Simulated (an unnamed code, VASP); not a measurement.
## Ba in VASP and in the unnamed code

```xyz
1
Lattice="0.0000 3.2327 3.2327 3.2327 0.0000 3.2327 3.2327 3.2327 0.0000" Properties=species:S:1:pos:R:3 pbc="T T T"
Ba    0.0000    0.0000    0.0000
```

Alike in both runs: task single point; functional PBE; k mesh 9 × 9 × 9; occupations fermi-dirac, width 0.05 eV; non-collinear spin, spin-orbit coupling.

|  | VASP | unnamed code |
| --- | --- | --- |
| version | VASP 6.6.1 | unnamed code |
| potentials or method | VASP PAW PBE potentials, release 64 (Ba_sv), cutoff 520 eV | all-electron LAPW |

```tsv
	VASP	unnamed code	unnamed code less VASP
pressure (GPa)	-0.4	-0.4	-0.01
```

The unnamed code ran all-electron here, and VASP with PAW potentials.
